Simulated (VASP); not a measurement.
Input of a VASP 6.6.1 run:

INCAR

```
ALGO = Normal ; EDIFF = 1E-6
ENCUT = 500 ; GGA = PE
GGA_COMPAT = F ; ISIF = 2
ISMEAR = 0 ; LASPH = T
LCHARG = T ; LELF = T
LREAL = F ; LVHAR = T
LWAVE = F ; NBANDS = 13
NELM = 120 ; PREC = Accurate
SIGMA = 0.1
```

The input KPOINTS:

```
k-points
0
Gamma
  14 14 14
```

File POSCAR:

```
NaH3
1.0
    3.2524323521      0.0000000000      0.0000000000
    0.0000000000      3.2524323521      0.0000000000
    0.0000000000      0.0000000000      3.2524323521
Na H
1 3
Direct
    0.0000000000      0.0000000000      0.0000000000
    0.0000000000      0.5000000000      0.5000000000
    0.5000000000      0.0000000000      0.5000000000
    0.5000000000      0.5000000000      0.0000000000
```

Potentials or basis: VASP PAW PBE potentials, release 64 (Na_pv, H).

Launch:

```bash
$ cat potpaw_PBE.64/Na_pv/POTCAR potpaw_PBE.64/H/POTCAR > POTCAR
$ mpirun -np 1 vasp_std > vasp.out
```

(1) Estimate the pressure.

(2) Estimate the band gap on the k mesh.

## Answers

(1) -0.2 GPa.

(2) zero (bands 5 and 6 overlap by 3.25 eV).

Timing: the PBE single point behind this (4 atoms in its input) took 22 s of wall time on one MPI rank of Intel Xeon 8481C. The host was shared with other jobs, which can slow a run.
